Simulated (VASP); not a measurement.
# Mg3CdTe4 (P-3m1) in VASP: relaxation of cell and atoms with PBE

Aim: the relaxation of cell and atoms of Mg3CdTe4 with PBE.

All numbers are computed with VASP 6.6.1; they aren't measurements. Logs are shortened: lines on timing, memory, paths and dates and some standing lists are left out, and cuts for length are marked.

**1. The cell of the first run**

Symmetry: P-3m1, No. 164, trigonal system. The conventional cell has a = 4.268 Å, b = 4.268 Å, c = 13.854 Å, α = 90.00°, β = 90.00°, γ = 120.00°. Mg (site symmetry -3m) has 6 Te at 3.00 Å and 2 Mg at 3.43 Å within 4.0 Å. Within 3.9 Å of Mg (site symmetry 3m) lie 6 Te at 2.99 to 3.01 Å and 1 Mg at 3.43 Å and 1 Cd at 3.49 Å. Cd (site symmetry -3m) has 6 Te at 3.05 Å and 2 Mg at 3.49 Å within 4.0 Å. Te (site symmetry 3m) has 6 Mg at 3.00 to 3.01 Å within 4.0 Å. Within 3.9 Å of Te (site symmetry 3m) lie 3 Mg at 2.99 Å and 3 Cd at 3.05 Å.

**2. Relaxation of cell and atoms, PBE**

File INCAR:

```
SYSTEM = Mg3CdTe4
PREC = Accurate
ENCUT = 600
EDIFF = 1E-7
ISMEAR = 0
SIGMA = 0.01
LREAL = .False.
LASPH = .True.
NELM = 120
ALGO = Normal
ISIF = 3
LWAVE = .False.
LCHARG = .False.
GGA = PE
IBRION = 2
NSW = 80
EDIFFG = -0.001
GGA_COMPAT = .False.
NELMIN = 4
```

File KPOINTS:

```
regular mesh
0
Gamma
  12 12 4
  0 0 0
```

File POSCAR:

```
Mg3CdTe4
1.0
    4.2680687466      0.0000000289      0.0000000000
   -2.1340343983      3.6962559452      0.0000000000
    0.0000000000      0.0000000000     13.8542928000
Mg Cd Te
3 1 4
Direct
    0.0000000000      0.0000000000      0.0000000000
    0.0000000000      0.0000000000      0.7522140000
    0.0000000000      0.0000000000      0.2477860000
    0.0000000000      0.0000000000      0.5000000000
    0.3333333333      0.6666666667      0.8764130000
    0.3333333333      0.6666666667      0.3697910000
    0.6666666667      0.3333333333      0.1235870000
    0.6666666667      0.3333333333      0.6302090000
```

Potentials or basis: VASP PAW PBE potentials, release 64 (Mg, Cd, Te).

Run with:

```sh
cat potpaw_PBE.64/Mg/POTCAR potpaw_PBE.64/Cd/POTCAR potpaw_PBE.64/Te/POTCAR > POTCAR
mpirun -np 1 vasp_std > vasp.out
```

OUTCAR:

```text
SYSTEM = Mg3CdTe4
   PREC = Accurate
   ENCUT = 600
   EDIFF = 1E-7
   ISMEAR = 0
   LREAL = .False.
   LASPH = .True.
   NELM = 120
   ISIF = 3
   GGA = PE
   IBRION = 2
   NSW = 80
   EDIFFG = -0.001
   NELMIN = 4

 ion  position               nearest neighbor table
   1  0.000  0.000  0.000-   5 3.00   7 3.00   5 3.00   7 3.00   7 3.00   5 3.00   2 3.43   3 3.43

   2  0.000  0.000  0.752-   8 2.99   8 2.99   8 2.99   5 3.01   5 3.01   5 3.01   1 3.43   4 3.49

   3  0.000  0.000  0.248-   6 2.99   6 2.99   6 2.99   7 3.01   7 3.01   7 3.01   1 3.43   4 3.49

   4  0.000  0.000  0.500-   6 3.05   8 3.05   6 3.05   8 3.05   8 3.05   6 3.05   2 3.49   3 3.49

   5  0.333  0.667  0.876-   1 3.00   1 3.00   1 3.00   2 3.01   2 3.01   2 3.01
   6  0.333  0.667  0.370-   3 2.99   3 2.99   3 2.99   4 3.05   4 3.05   4 3.05
   7  0.667  0.333  0.124-   1 3.00   1 3.00   1 3.00   3 3.01   3 3.01   3 3.01
   8  0.667  0.333  0.630-   2 2.99   2 2.99   2 2.99   4 3.05   4 3.05   4 3.05

  LATTYP: Found a hexagonal cell.
 ALAT       =     4.2680687466
 C/A-ratio  =     3.2460331880

  Lattice vectors:

 A1 = (   4.2680687466,   0.0000000289,   0.0000000000)
 A2 = (  -2.1340343983,   3.6962559452,   0.0000000000)
 A3 = (   0.0000000000,   0.0000000000,  13.8542928000)

Analysis of symmetry for initial positions (statically):
=====================================================================
 Subroutine PRICEL returns:
 Original cell was already a primitive cell.

 Routine SETGRP: Setting up the symmetry group for a
 hexagonal supercell.

 Subroutine GETGRP returns: Found 12 space group operations
 (whereof 12 operations were pure point group operations)
 out of a pool of 24 trial point group operations.

The static configuration has the point symmetry D_3d.

Analysis of symmetry for dynamics (positions and initial velocities):
=====================================================================
 Subroutine PRICEL returns:
 Original cell was already a primitive cell.

 Routine SETGRP: Setting up the symmetry group for a
 hexagonal supercell.

 Subroutine GETGRP returns: Found 12 space group operations
 (whereof 12 operations were pure point group operations)
 out of a pool of 24 trial point group operations.

The dynamic configuration has the point symmetry D_3d.

 Subroutine INISYM returns: Found 12 space group operations
 (whereof 12 operations are pure point group operations),
 and found     1 'primitive' translations

----------------------------------------------------------------------------------------

                                     Primitive cell

  volume of cell :     218.5636

  direct lattice vectors                    reciprocal lattice vectors
     4.268068747  0.000000029  0.000000000     0.234298006  0.135272019  0.000000000
    -2.134034398  3.696255945  0.000000000    -0.000000002  0.270544035  0.000000000
     0.000000000  0.000000000 13.854292800     0.000000000  0.000000000  0.072179794

  length of vectors
     4.268068747  4.268068747 13.854292800     0.270544035  0.270544035  0.072179794

  position of ions in fractional coordinates (direct lattice)
     0.000000000  0.000000000  0.000000000
     0.000000000  0.000000000  0.752214000
     0.000000000  0.000000000  0.247786000
     0.000000000  0.000000000  0.500000000
     0.333333333  0.666666667  0.876413000
     0.333333333  0.666666667  0.369791000
     0.666666667  0.333333333  0.123587000
     0.666666667  0.333333333  0.630209000

  ion indices of the primitive-cell ions
   primitive index   ion index
                 1           1
                 2           2
                 3           3
                 4           4
                 5           5
                 6           6
                 7           7
                 8           8

----------------------------------------------------------------------------------------

 KPOINTS: regular mesh

Automatic generation of k-mesh.
 Grid dimensions read from file:
 generate k-points for:   12   12    4

 Generating k-lattice:

  Cartesian coordinates                     Fractional coordinates (reciprocal lattice)
     0.019524834  0.011272668  0.000000000     0.083333333 -0.000000000  0.000000000
    -0.000000000  0.022545336  0.000000000     0.000000000  0.083333333  0.000000000
     0.000000000  0.000000000  0.018044948     0.000000000  0.000000000  0.250000000

  Length of vectors
     0.022545336  0.022545336  0.018044948

  Shift w.r.t. Gamma in fractional coordinates (k-lattice)
     0.000000000  0.000000000  0.000000000

 Subroutine IBZKPT returns following result:
 ===========================================

 Found     69 irreducible k-points:

 Following reciprocal coordinates:
            Coordinates               Weight
  0.000000  0.000000  0.000000      1.000000
  0.083333  0.000000  0.000000      6.000000
  0.166667  0.000000  0.000000      6.000000
  0.250000 -0.000000  0.000000      6.000000
  0.333333  0.000000  0.000000      6.000000
  0.416667  0.000000  0.000000      6.000000
[... 16 lines left out ...]
  0.166667  0.000000  0.250000      6.000000
  0.000000  0.166667  0.250000      6.000000
 [... further k-points ...]
   k-points           NKPTS =     69   k-points in BZ     NKDIM =     69   number of bands    NBANDS=     26
   number of dos      NEDOS =    301   number of ions     NIONS =      8
   total plane-waves  NPLWV = 145152
   dimension x,y,z NGX =    36 NGY =   36 NGZ =  112
   dimension x,y,z NGXF=    72 NGYF=   72 NGZF=  224
   ions per type =               3   1   4
   NGX,Y,Z   is equivalent  to a cutoff of  14.02, 14.02, 13.44 a.u.
   NGXF,Y,Z  is equivalent  to a cutoff of  28.04, 28.04, 26.88 a.u.
 SYSTEM =  Mg3CdTe4
   PREC   = accura    normal or accurate (medium, high low for compatibility)
   ISTART =      0    job   : 0-new  1-cont  2-samecut
   ICHARG =      2    charge: 1-file 2-atom 10-const
   ISPIN  =      1    spin polarized calculation?
   LNONCOLLINEAR =      F non collinear calculations
   LSORBIT =      F    spin-orbit coupling
   LASPH  =      T    aspherical Exc in radial PAW
   ENCUT  =  600.0 eV  44.10 Ry    6.64 a.u.   8.52  8.52 27.67*2*pi/ulx,y,z
   NELM   =    120;   NELMIN=  4; NELMDL= -5     # of ELM steps
   EDIFF  = 0.1E-06   stopping-criterion for ELM
   LREAL  =      F    real-space projection
   EDIFFG = -.1E-02   stopping-criterion for IOM
   NSW    =     80    number of steps for IOM
   IBRION =      2    ionic relax: 0-MD 1-quasi-New 2-CG
   NFREE  =      1    steps in history (QN), initial steepest desc. (CG)
   ISIF   =      3    stress and relaxation
   ISYM   =      2    0-nonsym 1-usesym 2-fastsym
   POTIM  = 0.5000    time-step for ionic-motion
   TEBEG  =    0.0;   TEEND  =   0.0 temperature during run
   PSTRESS=    0.0 pullay stress
   NELECT =      42.0000    total number of electrons
   NUPDOWN=      -1.0000    fix difference up-down
   EMIN   =  10.00;   EMAX   =-10.00  energy-range for DOS
   EFERMI =   0.00;   METHOD = LEGACY
   ISMEAR =     0;   SIGMA  =   0.01  broadening in eV -4-tet -1-fermi 0-gaus
   EFERMI_NEDOS =   21; number of points for ismear=-14 and -15
   IALGO  =     38    algorithm
   IMIX   =      4    mixing-type and parameters
     AMIX     =   0.40;   BMIX     =  1.00
     AMIX_MAG =   1.60;   BMIX_MAG =  1.00
  volume/ion in A,a.u.               =      27.32       184.37
  Fermi-wavevector in a.u.,A,eV,Ry     =   0.944710  1.785244 12.142895  0.892478
  Thomas-Fermi vector in A             =   2.072541
   LORBIT       =      0    0 simple, 1 ext, 2 COOP (PROOUT), +10 PAW based schemes
   GGA     = PE    functional components
   LHFCALC =     F    Hartree Fock is set to
   AEXX    =    0.0000 exact exchange contribution
   IVDW    =     0    specifies the selected vdW correction
   LEPSILON=     F    determine dielectric tensor
   LRPA    =     F    only Hartree local field effects (RPA)
 conjugate gradient relaxation of ions
 non-spin polarized calculation
 Gauss-broadening in eV      SIGMA  =   0.01
  energy-cutoff  :      600.00
  volume of cell :      218.56
 maximum number of plane-waves:      7352
 NGX is ok and might be reduce to    36

--------------------------------------- Ionic step        1  -------------------------------------------

 number of electron      41.9999999 magnetization

 Free energy of the ion-electron system (eV)
  ---------------------------------------------------
  ext. energy  EPLUGINS =         0.00000000
  ---------------------------------------------------
  free energy    TOTEN  =       -23.27385270 eV

  energy without entropy =      -23.27385270  energy(sigma->0) =      -23.27385270

------------------------ aborting loop because EDIFF is reached ----------------------------------------

  FORCE on cell =-STRESS in cart. coord.  units (eV):
  Direction    XX          YY          ZZ          XY          YZ          ZX
  --------------------------------------------------------------------------------------
  -------------------------------------------------------------------------------------
  Total       -0.0084484     -0.0084484     -0.0450280     -0.0000000     -0.0000000      0.0000000
  in kB       -0.0619305     -0.0619305     -0.3300771     -0.0000000     -0.0000000      0.0000000
  external PRESSURE =      -0.1513127 kB  Pullay stress =       0.0000000 kB
[... 107 lines left out ...]
  FREE ENERGIE OF THE ION-ELECTRON SYSTEM (eV)
  ---------------------------------------------------
  free  energy   TOTEN  =       -23.2739336478 eV

  energy  without entropy=      -23.2739336478  energy(sigma->0) =      -23.27393365

[... ionic steps 4 to 8 ...]

--------------------------------------- Ionic step        9  -------------------------------------------

 number of electron      42.0000000 magnetization

------------------------ aborting loop because EDIFF is reached ----------------------------------------
[... 79 lines left out ...]
--------------------------------------- Ionic step       11  -------------------------------------------

 number of electron      42.0000000 magnetization

 Free energy of the ion-electron system (eV)
  ---------------------------------------------------
  ext. energy  EPLUGINS =         0.00000000
  ---------------------------------------------------
  free energy    TOTEN  =       -23.27397975 eV

  energy without entropy =      -23.27397975  energy(sigma->0) =      -23.27397975

 E-fermi :   4.2509     XC(G=0):  -9.1599

 val. band max:        4.1950680605   @ k =   0.0833   0.0000   0.0000
 cond. band min:       4.5543751654   @ k =   0.3333   0.3333   0.0000
 fundamental gap:      0.3593071049
 Fermi energy:         4.2509257890

 k-point     1 :       0.0000    0.0000    0.0000
  band No.  band energies     occupation
      1      -7.1576      2.00000
      2      -6.7027      2.00000
      3      -6.6795      2.00000
      4      -6.0588      2.00000
      5      -4.1173      2.00000
      6      -4.1173      2.00000
[... 685 lines left out ...]
     25       7.8704      0.00000
     26       8.4497      0.00000

 [... further k-points ...]

------------------------ aborting loop because EDIFF is reached ----------------------------------------

  FORCE on cell =-STRESS in cart. coord.  units (eV):
  Direction    XX          YY          ZZ          XY          YZ          ZX
  --------------------------------------------------------------------------------------
  -------------------------------------------------------------------------------------
  Total       -0.0004742     -0.0004742     -0.0036116     -0.0000000     -0.0000000      0.0000000
  in kB       -0.0034778     -0.0034778     -0.0264846     -0.0000000     -0.0000000      0.0000000
  external PRESSURE =      -0.0111467 kB  Pullay stress =       0.0000000 kB
[... 23 lines left out ...]
  FREE ENERGIE OF THE ION-ELECTRON SYSTEM (eV)
  ---------------------------------------------------
  free  energy   TOTEN  =       -23.2739797528 eV

  energy  without entropy=      -23.2739797528  energy(sigma->0) =      -23.27397975

 reached required accuracy - stopping structural energy minimisation
```

Run time: 82 min. Hardware: 1 thread of Intel Xeon 8259CL, shared host; peak memory 0.77 GiB.

What came out:

```
Free energy                           : -23.2740 eV
Relaxed volume                        : 27.31 Å³/atom
Relaxed cell                          : a = 4.268 Å, b = 4.268 Å, c = 13.849 Å, α = 90.00°, β = 90.00°, γ = 120.00°
Space group after relaxing (to 0.1 Å) : P-3m1 (No. 164)
Energy gained by relaxing             : 0.0 meV/atom
Ionic steps                           : 11
Pressure after relaxing               : 0.0 GPa
Band gap on the k mesh                : 0.36 eV (least direct gap 0.85 eV)
```

Step by step:
| step | energy change (eV) | largest force (eV/Å) | pressure (GPa) | volume (Å³) |
| --- | --- | --- | --- | --- |
| 1 | 0.0000 | 0.0224 | -0.02 | 218.56 |
| 2 | -0.0001 | 0.0168 | 0.00 | 218.48 |
| 3 | -0.0001 | 0.0107 | 0.02 | 218.39 |
| 4 | -0.0001 | 0.0080 | 0.06 | 218.22 |
| 5 | -0.0001 | 0.0074 | 0.03 | 218.34 |
| 6 | -0.0001 | 0.0059 | 0.00 | 218.48 |
| 7 | -0.0001 | 0.0059 | 0.00 | 218.50 |
| 8 | -0.0001 | 0.0045 | 0.00 | 218.49 |
| 9 | -0.0001 | 0.0020 | 0.00 | 218.47 |
| 10 | -0.0001 | 0.0021 | 0.00 | 218.47 |
| 11 | -0.0001 | 0.0009 | 0.00 | 218.48 |

Final structure:
```yaml
crystal:
  lattice:
    - [4.26810, 0.00000, 0.00000]
    - [-2.13405, 3.69628, 0.00000]
    - [0.00000, 0.00000, 13.84877]
  atoms:
    - { symbol: Mg, position: [0.00000, 0.00000, 0.00000] }
    - { symbol: Mg, position: [0.00000, 0.00000, 0.75238] }
    - { symbol: Mg, position: [0.00000, 0.00000, 0.24762] }
    - { symbol: Cd, position: [0.00000, 0.00000, 0.50000] }
    - { symbol: Te, position: [0.33333, 0.66667, 0.87651] }
    - { symbol: Te, position: [0.33333, 0.66667, 0.36943] }
    - { symbol: Te, position: [0.66667, 0.33333, 0.12349] }
    - { symbol: Te, position: [0.66667, 0.33333, 0.63057] }
```

Caveat: semilocal functionals underestimate gaps, and a narrow one can read as zero; spin-orbit coupling is left out, which moves the levels of the heavy elements.
